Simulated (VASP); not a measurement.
**TaN: single point with r2SCAN**

Crystal: TaN.

```
Ta N
1.0
     2.93800    0.00000    0.00000
    -1.46900    2.54438    0.00000
     0.00000    0.00000    2.88300
Ta N
1 1
Cartesian
  0.0000 1.6963 1.4415
  0.0000 0.0000 0.0375
```

This cell differs from its parent crystal: all N atoms moved +0.037 Å, as atom 2 along Cartesian [0 0 1].

```
Program                : VASP 6.6.1
Task                   : single point
Functional             : r2SCAN
Potentials or basis    : VASP PAW PBE potentials, release 64 (Ta_sv_GW, N)
Cutoff                 : 770 eV
k mesh                 : 18 × 18 × 16
Occupations            : gaussian, width 0.15 eV
Spin                   : no spin polarisation
Dipole correction      : no
Further INCAR settings : ALGO = Normal; EDIFF = 1e-06; NBANDS = 16
```

- Pressure: 0.1 GPa
- Largest force: 0.545 eV/Å
- Band gap on the k mesh: zero (bands 9 and 10 overlap by 0.48 eV)

Forces in eV/Å, atoms in the order of the input:
```
Ta   0.000  0.000  0.545
N    0.000  0.000 -0.545
```

Stress tensor (GPa, compression positive):
```
-0.29  0.00  0.00
 0.00 -0.29  0.00
 0.00  0.00  0.75
```

Levels at points of the mesh, in eV from the Fermi level:
```
           k point  band 7  band 8  band 9  band 10  band 11  band 12
(0.00, 0.00, 0.00)   -4.83   -4.44   -3.08     2.46     3.71     3.71
(0.50, 0.00, 0.00)   -5.44   -3.58   -3.42     3.25     4.14     5.46
(0.00, 0.00, 0.50)   -3.98   -3.98   -0.06    -0.06     2.38     3.62
(0.50, 0.00, 0.50)   -6.45   -5.93   -0.51     4.46     5.49     6.12
```

Run time: 15 min on 1 thread of Intel(R) Xeon(R) Platinum 8488C (Sapphire Rapids), with other jobs on the host, peak memory 0.47 GiB.

Caveat: the cell differs from its parent crystal (all N atoms moved +0.037 Å, as atom 2 along Cartesian [0 0 1]); the PAW data sets were made with another functional, which shifts forces and pressure a little; spin-orbit coupling is left out, which moves the levels of the heavy elements.
